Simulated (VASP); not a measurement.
A run of VASP 6.6.1 is set up as follows.

The input INCAR:

```
PREC = Accurate
ENCUT = 500
EDIFF = 1E-8
ISMEAR = 0
SIGMA = 0.01
LREAL = False
LASPH = True
NELM = 120
ALGO = Normal
ISIF = 3
LWAVE = False
LCHARG = False
GGA = PE
IBRION = 6
NFREE = 2
POTIM = 0.015
NSW = 1
GGA_COMPAT = False
```

KPOINTS

```
regular mesh
0
Gamma
  8 8 8
```

Contents of POSCAR:

```
NaCl
1.0
    0.0000000000      2.6782990805      2.6782990805
    2.6782990805      0.0000000000      2.6782990805
    2.6782990805      2.6782990805      0.0000000000
Na Cl
1 1
Direct
    0.0000000000      0.0000000000      0.0000000000
    0.5000000000      0.5000000000      0.5000000000
```

Potentials or basis: VASP PAW PBE potentials, release 64 (Na_pv, Cl).

Run with:

```bash
$ cat potpaw_PBE.64/Na_pv/POTCAR potpaw_PBE.64/Cl/POTCAR > POTCAR
$ mpirun -np 1 vasp_std > vasp.out
```

**Question.** Estimate the elastic constants C11, C12, C44.

**Answer.** 114, 22, 13 GPa.

**Question.** Predict the Voigt bulk modulus.

**Answer.** 53 GPa.

**Question.** What does it give for the highest phonon frequency at Γ, LO-TO splitting left out?

**Answer.** 232 cm⁻¹.

Clamped-ion elastic tensor (GPa):
```
114  22  22   0   0   0
 22 114  22   0   0   0
 22  22 114   0   0   0
  0   0   0  13   0   0
  0   0   0   0  13   0
  0   0   0   0   0  13
```

On the elastic constants: the cell is under a pressure of 6.6 GPa, the mean of the first three numbers on OUTCAR's first "in kB" line. By convention, VASP's IBRION = 6 tables give the curvature of the energy in logarithmic strain, while the moduli and stability follow from the slopes of stress against strain. In a stressed cell the two differ by the pressure in the nine constants of the upper-left block (C11, C12, …, C33). So 6.6 GPa was added to those nine, and the others, such as C44, are unchanged. That makes C11 114 GPa in place of 108, and the Voigt bulk modulus 53 GPa in place of 46.

Caveat: the cell is under stress, which shifts elastic constants.

Time and hardware: the PBE elastic-constant run behind this (2 atoms in its input) took 10 min (wall time) on one MPI rank of Intel Xeon 8481C. The host was shared with other jobs.
